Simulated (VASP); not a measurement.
A run of VASP 6.6.1 is set up as follows.

File INCAR:

```
ALGO     = Normal         # electronic algorithm
EDIFF    = 1E-7           # SCF threshold, eV
EDIFFG   = -0.01          # ionic threshold
ENCUT    = 500            # plane-wave cutoff, eV
GGA_COMPAT= F            
IBRION   = 2              # ionic algorithm
ISIF     = 3              # what is computed and relaxed
ISMEAR   = -1             # smearing method
LASPH    = T              # aspherical terms in the spheres
LCHARG   = F              # write CHGCAR
LREAL    = F              # projectors in reciprocal space
LWAVE    = F              # write WAVECAR
NELM     = 120            # most SCF steps
NELMIN   = 4            
NSW      = 100            # ionic steps
PREC     = Accurate       # precision mode
SIGMA    = 0.1            # smearing width, eV
```

KPOINTS

```
k-points
0
Gamma
  9 9 9
```

POSCAR

```
ZrH2
1.0
    0.0000000000      2.4092250000      2.4092250000
    2.4092250000      0.0000000000      2.4092250000
    2.4092250000      2.4092250000      0.0000000000
Zr H
1 2
Direct
    0.0000000000      0.0000000000      0.0000000000
    0.7500000000      0.7500000000      0.7500000000
    0.2500000000      0.2500000000      0.2500000000
```

Potentials or basis: VASP PAW LDA potentials, release 64 (Zr_sv, H).

Command:

```bash
$ cat potpaw_LDA.64/Zr_sv/POTCAR potpaw_LDA.64/H/POTCAR > POTCAR
$ mpirun -np 1 vasp_std > vasp.out
```

Q: What does it give for the space group after relaxing (to 0.1 Å)?

A: Fm-3m (No. 225).

Q: Predict the band gap on the k mesh.

A: Zero (bands 7 and 8 overlap by 0.49 eV).

Final structure:
```xyz
3
Lattice="0.0000 2.3694 2.3694 2.3694 0.0000 2.3694 2.3694 2.3694 0.0000" Properties=species:S:1:pos:R:3 pbc="T T T"
Zr    0.0000    0.0000    0.0000
H     3.5541    3.5541    3.5541
H     1.1847    1.1847    1.1847
```

Timing: the LDA cell relaxation behind this (3 atoms in its input) needed 19 s on one MPI rank of Intel Xeon Platinum 8559C (Emerald Rapids). The host was shared, so the time is rough.
